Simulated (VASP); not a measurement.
# Fe2O3 (R-3c) in VASP: notebook

Fe2O3 is run at these levels: PBE+U; tasks: single point.

Everything below comes from runs of VASP 6.6.1. Logs are shortened: lines on timing, memory, paths and dates and some standing lists are left out, and cuts for length are marked.

### 1 The cell of the first run

It takes space group R-3c (No. 167, trigonal). The conventional cell has a = 5.174 Å, b = 5.174 Å, c = 13.966 Å, α = 90.00°, β = 90.00°, γ = 120.00°. Fe (site symmetry 3) has 6 O at 2.00 to 2.15 Å within 2.7 Å. O (site symmetry 2) has 4 Fe at 2.00 to 2.15 Å and 8 O at 2.72 to 2.95 Å within 3.0 Å.

### 2 Single point, PBE+U, collinear spin, ferromagnetic start (10.79 Å³/atom)

File INCAR:

```
SYSTEM = Fe2O3
  PREC = Accurate
  ENCUT = 600
  EDIFF = 1E-6
  ISMEAR = 0
  SIGMA = 0.05
  LREAL = .FALSE.
  LASPH = .TRUE.
  NELM = 200
  ALGO = Normal
  ISIF = 2
  LWAVE = .FALSE.
  LCHARG = .FALSE.
  ISPIN = 2
  MAGMOM = 4.35 4.35 4.35 4.35 0.44 0.44 0.44 0.44 0.44 0.44
  LORBIT = 11
  LMAXMIX = 4
  LDAU = .TRUE.
  LDAUTYPE = 2
  LDAUL = 2 -1
  LDAUU = 4 0
  LDAUJ = 0 0
  LDAUPRINT = 1
  GGA = PE
  NBANDS = 49
  GGA_COMPAT = .FALSE.
```

File KPOINTS:

```
regular mesh
0
G
  4 4 4
  0 0 0
```

File POSCAR:

```
Fe2O3
1.0
    2.5872225750      1.4937336500      4.6554456301
   -2.5872225750      1.4937336500      4.6554456301
    0.0000000000     -2.9874673003      4.6554456300
Fe O
4 6
Direct
    0.3549275184      0.3549275184      0.3549275184
    0.1450724816      0.1450724816      0.1450724816
    0.6450724816      0.6450724816      0.6450724816
    0.8549275184      0.8549275184      0.8549275184
    0.5536061142      0.9463938858      0.2500000000
    0.2500000000      0.5536061142      0.9463938858
    0.9463938858      0.2500000000      0.5536061142
    0.4463938858      0.0536061142      0.7500000000
    0.7500000000      0.4463938858      0.0536061142
    0.0536061142      0.7500000000      0.4463938858
```

Potentials or basis: VASP PAW PBE potentials, release 64 (Fe, O).

On the command line:

```sh
> cat potpaw_PBE.64/Fe/POTCAR potpaw_PBE.64/O/POTCAR > POTCAR
> mpirun -np 1 vasp_std > vasp.out
```

OUTCAR:

```text
SYSTEM = Fe2O3
   PREC = Accurate
   ENCUT = 600
   EDIFF = 1E-6
   ISMEAR = 0
   LREAL = .FALSE.
   LASPH = .TRUE.
   NELM = 200
   ISIF = 2
   ISPIN = 2
   LORBIT = 11
   GGA = PE

 ion  position               nearest neighbor table
   1  0.355  0.355  0.355-   9 2.00   8 2.00  10 2.00   6 2.15   7 2.15   5 2.15   2 2.93   3 3.05
                             3 3.05   3 3.05
   2  0.145  0.145  0.145-  10 2.00   8 2.00   9 2.00   7 2.15   6 2.15   5 2.15   1 2.93   4 3.05
                             4 3.05   4 3.05
   3  0.645  0.645  0.645-   6 2.00   5 2.00   7 2.00   9 2.15  10 2.15   8 2.15   4 2.93   1 3.05
                             1 3.05   1 3.05
   4  0.855  0.855  0.855-   7 2.00   5 2.00   6 2.00  10 2.15   9 2.15   8 2.15   3 2.93   2 3.05
                             2 3.05   2 3.05
   5  0.554  0.946  0.250-   3 2.00   4 2.00   1 2.15   2 2.15
   6  0.250  0.554  0.946-   3 2.00   4 2.00   1 2.15   2 2.15
   7  0.946  0.250  0.554-   4 2.00   3 2.00   2 2.15   1 2.15
   8  0.446  0.054  0.750-   1 2.00   2 2.00   3 2.15   4 2.15
   9  0.750  0.446  0.054-   1 2.00   2 2.00   3 2.15   4 2.15
  10  0.054  0.750  0.446-   2 2.00   1 2.00   4 2.15   3 2.15

  LATTYP: Found a trigonal (rhomboedric) cell.
 ALAT       =     5.5315580883
 COS(alpha) =     0.5624752504

  Lattice vectors:

 A1 = (   2.5872225750,   1.4937336500,   4.6554456301)
 A2 = (  -2.5872225750,   1.4937336500,   4.6554456301)
 A3 = (   0.0000000000,  -2.9874673003,   4.6554456300)

Analysis of symmetry for initial positions (statically):
=====================================================================
 Subroutine PRICEL returns:
 Original cell was already a primitive cell.

 Routine SETGRP: Setting up the symmetry group for a
 trigonal (rhombohedral) supercell.

 Subroutine GETGRP returns: Found 12 space group operations
 (whereof  6 operations were pure point group operations)
 out of a pool of 12 trial point group operations.

The static configuration has the point symmetry S_6 .
 The point group associated with its full space group is D_3d.

Analysis of symmetry for dynamics (positions and initial velocities):
=====================================================================
 Subroutine PRICEL returns:
 Original cell was already a primitive cell.

 Routine SETGRP: Setting up the symmetry group for a
 trigonal (rhombohedral) supercell.

 Subroutine GETGRP returns: Found 12 space group operations
 (whereof  6 operations were pure point group operations)
 out of a pool of 12 trial point group operations.

The dynamic configuration has the point symmetry S_6 .
 The point group associated with its full space group is D_3d.

Analysis of structural, dynamic, and magnetic symmetry:
=====================================================================
 Subroutine PRICEL returns:
 Original cell was already a primitive cell.

 Routine SETGRP: Setting up the symmetry group for a
 trigonal (rhombohedral) supercell.

 Subroutine GETGRP returns: Found 12 space group operations
 (whereof  6 operations were pure point group operations)
 out of a pool of 12 trial point group operations.

The overall configuration has the point symmetry S_6 .
 The point group associated with its full space group is D_3d.

 Subroutine INISYM returns: Found 12 space group operations
 (whereof  6 operations are pure point group operations),
 and found     1 'primitive' translations

----------------------------------------------------------------------------------------

                                     Primitive cell

  volume of cell :     107.9492

  direct lattice vectors                    reciprocal lattice vectors
     2.587222575  1.493733650  4.655445630     0.193257436  0.111577232  0.071600736
    -2.587222575  1.493733650  4.655445630    -0.193257436  0.111577232  0.071600736
     0.000000000 -2.987467300  4.655445630     0.000000000 -0.223154465  0.071600736

  length of vectors
     5.531558088  5.531558088  5.531558088     0.234359938  0.234359938  0.234359938

  position of ions in fractional coordinates (direct lattice)
     0.354927518  0.354927518  0.354927518
     0.145072482  0.145072482  0.145072482
     0.645072482  0.645072482  0.645072482
     0.854927518  0.854927518  0.854927518
     0.553606114  0.946393886  0.250000000
     0.250000000  0.553606114  0.946393886
     0.946393886  0.250000000  0.553606114
     0.446393886  0.053606114  0.750000000
     0.750000000  0.446393886  0.053606114
     0.053606114  0.750000000  0.446393886

  ion indices of the primitive-cell ions
[... 77 lines left out ...]
   ISIF   =      2    stress and relaxation
   ISYM   =      2    0-nonsym 1-usesym 2-fastsym
   POTIM  = 0.5000    time-step for ionic-motion
   TEBEG  =    0.0;   TEEND  =   0.0 temperature during run
   PSTRESS=    0.0 pullay stress
   NELECT =      68.0000    total number of electrons
   NUPDOWN=      -1.0000    fix difference up-down
[... 43 lines left out ...]
  o =  0.9805  v =  0.0000 -0.0000  1.0000  0.0000 -0.0000  0.0000  0.0000  0.0000  0.0000  0.0000      0.0000  0.0000  0.0000  0.0000  0.0000  0.0000  0.0000  0.0000  0.0000  0.0000
  o =  1.0389  v = -0.6239  0.7772  0.0000  0.0263 -0.0769  0.0000  0.0000  0.0000  0.0000  0.0000      0.0000  0.0000  0.0000  0.0000  0.0000  0.0000  0.0000  0.0000  0.0000  0.0000
  o =  1.0389  v =  0.0769  0.0263  0.0000 -0.7772 -0.6239  0.0000  0.0000  0.0000  0.0000  0.0000      0.0000  0.0000  0.0000  0.0000  0.0000  0.0000  0.0000  0.0000  0.0000  0.0000

 number of electron      67.9999998 magnetization      20.0004078

 Free energy of the ion-electron system (eV)
  ---------------------------------------------------
  ext. energy  EPLUGINS =         0.00000000
  ---------------------------------------------------
  free energy    TOTEN  =       -67.52495961 eV

  energy without entropy =      -67.52495961  energy(sigma->0) =      -67.52495961

 E-fermi :   3.3088     XC(G=0): -11.2241

 val. band max:        3.0972175178   @ k =   0.0000   0.0000   0.0000
 cond. band min:       4.3028771748   @ k =  -0.2500   0.2500   0.0000
 fundamental gap:      1.2056596570
 Fermi energy:         3.3087628563

 spin component 1

 k-point     1 :       0.0000    0.0000    0.0000
  band No.  band energies     occupation
      1     -15.5309      1.00000
      2     -14.2159      1.00000
      3     -14.2159      1.00000
      4     -14.1480      1.00000
      5     -14.1281      1.00000
      6     -14.1281      1.00000
[... 626 lines left out ...]
     45       9.6350      0.00000
     46       9.6350      0.00000
 Fermi energy:         3.3087628563

 spin component 2

 k-point     1 :       0.0000    0.0000    0.0000
  band No.  band energies     occupation
      1     -14.8547      1.00000
      2     -13.4156      1.00000
      3     -13.3323      1.00000
      4     -13.3323      1.00000
      5     -13.2862      1.00000
      6     -13.2862      1.00000
[... 626 lines left out ...]
     45      10.6196      0.00000
     46      10.6196      0.00000
 [bands above 46 left out]

------------------------ aborting loop because EDIFF is reached ----------------------------------------

  FORCE on cell =-STRESS in cart. coord.  units (eV):
  Direction    XX          YY          ZZ          XY          YZ          ZX
  --------------------------------------------------------------------------------------
  -------------------------------------------------------------------------------------
  Total       -3.3999893     -3.3999893     -3.0259550     -0.0000000     -0.0000000      0.0000000
  in kB      -50.4624888    -50.4624888    -44.9110889     -0.0000000     -0.0000000      0.0000000
  external PRESSURE =     -48.6120222 kB  Pullay stress =       0.0000000 kB

 VOLUME and BASIS-vectors are now :
 -----------------------------------------------------------------------------
  energy-cutoff  :      600.00
  volume of cell :      107.95
      direct lattice vectors                 reciprocal lattice vectors
     2.587222575  1.493733650  4.655445630     0.193257436  0.111577232  0.071600736
    -2.587222575  1.493733650  4.655445630    -0.193257436  0.111577232  0.071600736
     0.000000000 -2.987467300  4.655445630     0.000000000 -0.223154465  0.071600736

 POSITION                                       TOTAL-FORCE (eV/Angst)
 -----------------------------------------------------------------------------------
      0.00000     -0.00000      4.95704        -0.000000      0.000000     -0.141497
      0.00000     -0.00000      2.02613        -0.000000     -0.000000      0.141497
      0.00000     -0.00000      9.00930        -0.000000     -0.000000      0.141497
      0.00000     -0.00000     11.94021        -0.000000      0.000000     -0.141497
     -1.01623      1.49373      8.14703         0.030247      0.000000     -0.000000
     -0.78550     -1.62695      8.14703        -0.015123      0.026195      0.000000
      1.80173      0.13321      8.14703        -0.015123     -0.026195     -0.000000
      1.01623     -1.49373      5.81931        -0.030247      0.000000     -0.000000
      0.78550      1.62695      5.81931         0.015123     -0.026195     -0.000000
     -1.80173     -0.13321      5.81931         0.015123      0.026195      0.000000
 -----------------------------------------------------------------------------------
    total drift:                                0.000000     -0.000000     -0.000000

  FREE ENERGIE OF THE ION-ELECTRON SYSTEM (eV)
  ---------------------------------------------------
  free  energy   TOTEN  =       -67.5249596085 eV

  energy  without entropy=      -67.5249596085  energy(sigma->0) =      -67.52495961

 total charge

# of ion       s       p       d       tot
------------------------------------------
    1        0.359   0.490   5.746   6.596
    2        0.359   0.490   5.746   6.596
    3        0.359   0.490   5.746   6.596
    4        0.359   0.490   5.746   6.596
    5        1.555   3.456   0.000   5.011
    6        1.555   3.456   0.000   5.011
    7        1.555   3.456   0.000   5.011
    8        1.555   3.456   0.000   5.011
    9        1.555   3.456   0.000   5.011
   10        1.555   3.456   0.000   5.011
--------------------------------------------------
tot         10.766  22.699  22.986  56.451

 magnetization (x)

# of ion       s       p       d       tot
------------------------------------------
    1        0.027   0.040   4.257   4.323
    2        0.027   0.040   4.257   4.323
    3        0.027   0.040   4.257   4.323
    4        0.027   0.040   4.257   4.323
    5        0.021   0.351   0.000   0.372
    6        0.021   0.351   0.000   0.372
    7        0.021   0.351   0.000   0.372
    8        0.021   0.351   0.000   0.372
    9        0.021   0.351   0.000   0.372
   10        0.021   0.351   0.000   0.372
--------------------------------------------------
tot          0.230   2.265  17.028  19.524
```

It took 8.1 min on 1 thread of Oxide Virtual Turin-like, shared host; peak memory 0.42 GiB.

Results:

```yaml
Free_energy: -67.5250 eV
Pressure: -4.9 GPa
Largest_force: 0.141 eV/Å
Band_gap_on_the_k_mesh: 1.21 eV (least direct gap 1.40 eV)
Net_moment: 20.00 μB per cell
Site_moments: Fe +4.32; O +0.37 μB
Valence_electrons_inside_the_program's_atomic_spheres: Fe 6.60; O 5.01
```

Forces in eV/Å, atoms in the order of the input:
```
Fe   0.000  0.000 -0.141
Fe   0.000  0.000  0.141
Fe   0.000  0.000  0.141
Fe   0.000  0.000 -0.141
O    0.030  0.000  0.000
O   -0.015  0.026  0.000
O   -0.015 -0.026  0.000
O   -0.030  0.000  0.000
O    0.015 -0.026  0.000
O    0.015  0.026  0.000
```

Stress tensor (GPa, compression positive):
```
-5.05  0.00  0.00
 0.00 -5.05  0.00
 0.00  0.00 -4.49
```

Levels at points of the mesh, in eV from the valence-band top:
Spin up:
| k point | band 41 | band 42 | band 43 | band 44 | band 45 | band 46 | band 47 | band 48 |
| --- | --- | --- | --- | --- | --- | --- | --- | --- |
| (0.00, 0.00, 0.00) | -0.43 | -0.43 | 0.00 | 0.00 | 3.92 | 7.92 | 9.84 | 9.99 |
| (0.50, 0.00, 0.00) | -0.81 | -0.81 | -0.29 | -0.29 | 7.16 | 7.16 | 8.69 | 8.69 |
| (0.50, 0.50, 0.00) | -0.65 | -0.29 | -0.19 | -0.17 | 7.67 | 7.72 | 8.95 | 9.00 |
| (0.50, 0.50, 0.50) | -0.31 | -0.31 | -0.31 | -0.31 | 6.54 | 6.54 | 10.40 | 10.40 |
Spin down:
| k point | band 21 | band 22 | band 23 | band 24 | band 25 | band 26 | band 27 | band 28 |
| --- | --- | --- | --- | --- | --- | --- | --- | --- |
| (0.00, 0.00, 0.00) | -1.71 | -0.90 | -0.90 | -0.71 | 1.43 | 1.43 | 1.47 | 1.74 |
| (0.50, 0.00, 0.00) | -1.73 | -1.73 | -0.89 | -0.89 | 1.34 | 1.34 | 1.72 | 1.72 |
| (0.50, 0.50, 0.00) | -1.68 | -1.61 | -1.43 | -1.01 | 1.34 | 1.37 | 1.47 | 1.53 |
| (0.50, 0.50, 0.50) | -1.43 | -1.43 | -1.43 | -1.43 | 1.65 | 1.65 | 1.65 | 1.65 |

Eigenvalues of the final occupation matrices:
```csv
site,spin,trace,eigenvalues
site 1 d,1,5.02,0.98 0.98 0.98 1.04 1.04
site 1 d,2,0.75,0.06 0.06 0.08 0.27 0.27
site 2 d,1,5.02,0.98 0.98 0.98 1.04 1.04
site 2 d,2,0.75,0.06 0.06 0.08 0.27 0.27
site 3 d,1,5.02,0.98 0.98 0.98 1.04 1.04
site 3 d,2,0.75,0.06 0.06 0.08 0.27 0.27
site 4 d,1,5.02,0.98 0.98 0.98 1.04 1.04
site 4 d,2,0.75,0.06 0.06 0.08 0.27 0.27
```

Caveat: the cell stands under tension; the run started ferromagnetic, and an antiferromagnetic order may lie lower in energy. The state reached can hang on the start; a lower one may exist.

### 3 Single point, PBE+U, collinear spin, ferromagnetic start (11.00 Å³/atom)

This run uses another cell than the first one, of 11.00 Å³/atom.

File INCAR:

```
  PREC = Accurate
  ENCUT = 600
  EDIFF = 1E-6
  ISMEAR = 0
  SIGMA = 0.05
  LREAL = False
  LASPH = True
  NELM = 200
  ALGO = Normal
  ISIF = 2
  LWAVE = False
  LCHARG = False
  ISPIN = 2
  MAGMOM = 4.36 4.36 4.36 4.36 0.44 0.44 0.44 0.44 0.44 0.44
  LORBIT = 11
  LMAXMIX = 4
  LDAU = True
  LDAUTYPE = 2
  LDAUL = 2 -1
  LDAUU = 4 0
  LDAUJ = 0 0
  LDAUPRINT = 1
  GGA = PE
  NBANDS = 49
  GGA_COMPAT = False
```

File KPOINTS:

```
Automatic mesh
0
Gamma
  4 4 4
```

File POSCAR:

```
Fe2O3
1.0
    2.6018508900      1.5021793117      4.6915911987
   -2.6018508900      1.5021793117      4.6915911987
    0.0000000000     -3.0043586235      4.6915911987
Fe O
4 6
Direct
    0.3549256037      0.3549256037      0.3549256037
    0.1450743963      0.1450743963      0.1450743963
    0.6450743963      0.6450743963      0.6450743963
    0.8549256037      0.8549256037      0.8549256037
    0.5536943162      0.9463056838      0.2500000000
    0.2500000000      0.5536943162      0.9463056838
    0.9463056838      0.2500000000      0.5536943162
    0.4463056838      0.0536943162      0.7500000000
    0.7500000000      0.4463056838      0.0536943162
    0.0536943162      0.7500000000      0.4463056838
```

Potentials or basis: VASP PAW PBE potentials, release 64 (Fe, O).

On the command line:

```sh
> cat potpaw_PBE.64/Fe/POTCAR potpaw_PBE.64/O/POTCAR > POTCAR
> mpirun -np 1 vasp_std > vasp.out
```

It took 9.2 min on 1 thread of Oxide Virtual Turin-like, shared host; peak memory 0.42 GiB.

Results (log left out):

| Property | Result |
| --- | --- |
| Free energy | -67.4479 eV |
| Pressure | -7.9 GPa |
| Largest force | 0.147 eV/Å |
| Band gap on the k mesh | 1.24 eV (least direct gap 1.42 eV) |
| Net moment | 20.00 μB per cell |
| Site moments | Fe +4.32; O +0.37 μB |
| Valence electrons inside the program's atomic spheres | Fe 6.56; O 5.00 |

Forces in eV/Å, atoms in the order of the input:
```
Fe   0.000  0.000 -0.147
Fe   0.000  0.000  0.147
Fe   0.000  0.000  0.147
Fe   0.000  0.000 -0.147
O    0.027  0.000  0.000
O   -0.014  0.024  0.000
O   -0.014 -0.024  0.000
O   -0.027  0.000  0.000
O    0.014 -0.024  0.000
O    0.014  0.024  0.000
```

Stress tensor (GPa, compression positive):
```
-8.11  0.00  0.00
 0.00 -8.11  0.00
 0.00  0.00 -7.54
```

Levels at points of the mesh, in eV from the valence-band top:
Spin up:
```
           k point  band 40  band 41  band 42  band 43  band 44  band 45  band 46  band 47  band 48  band 49
(0.00, 0.00, 0.00)    -0.75    -0.42    -0.42     0.00     0.00     3.82     7.87     9.77     9.82    10.88
(0.50, 0.00, 0.00)    -1.02    -0.79    -0.79    -0.28    -0.28     7.05     7.05     8.59     8.59    10.22
(0.50, 0.50, 0.00)    -1.15    -0.63    -0.29    -0.18    -0.16     7.57     7.58     8.90     8.92     9.20
(0.50, 0.50, 0.50)    -1.28    -0.30    -0.30    -0.30    -0.30     6.44     6.44    10.29    10.29    10.68
```
Spin down:
```tsv
k point	band 21	band 22	band 23	band 24	band 25	band 26	band 27	band 28
(0.00, 0.00, 0.00)	-1.62	-0.84	-0.84	-0.65	1.44	1.44	1.50	1.75
(0.50, 0.00, 0.00)	-1.63	-1.63	-0.81	-0.81	1.36	1.36	1.72	1.72
(0.50, 0.50, 0.00)	-1.59	-1.52	-1.35	-0.93	1.35	1.39	1.49	1.55
(0.50, 0.50, 0.50)	-1.34	-1.34	-1.34	-1.34	1.65	1.65	1.65	1.65
```

Eigenvalues of the final occupation matrices:
| site | spin | trace | eigenvalues |
| --- | --- | --- | --- |
| site 1 d | 1 | 5.01 | 0.98 0.98 0.98 1.04 1.04 |
| site 1 d | 2 | 0.75 | 0.06 0.06 0.08 0.27 0.27 |
| site 2 d | 1 | 5.01 | 0.98 0.98 0.98 1.04 1.04 |
| site 2 d | 2 | 0.75 | 0.06 0.06 0.08 0.27 0.27 |
| site 3 d | 1 | 5.01 | 0.98 0.98 0.98 1.04 1.04 |
| site 3 d | 2 | 0.75 | 0.06 0.06 0.08 0.27 0.27 |
| site 4 d | 1 | 5.01 | 0.98 0.98 0.98 1.04 1.04 |
| site 4 d | 2 | 0.75 | 0.06 0.06 0.08 0.27 0.27 |

Caveat: the cell stands under tension; the run started ferromagnetic, and an antiferromagnetic order may lie lower in energy. The state reached can hang on the start; a lower one may exist.
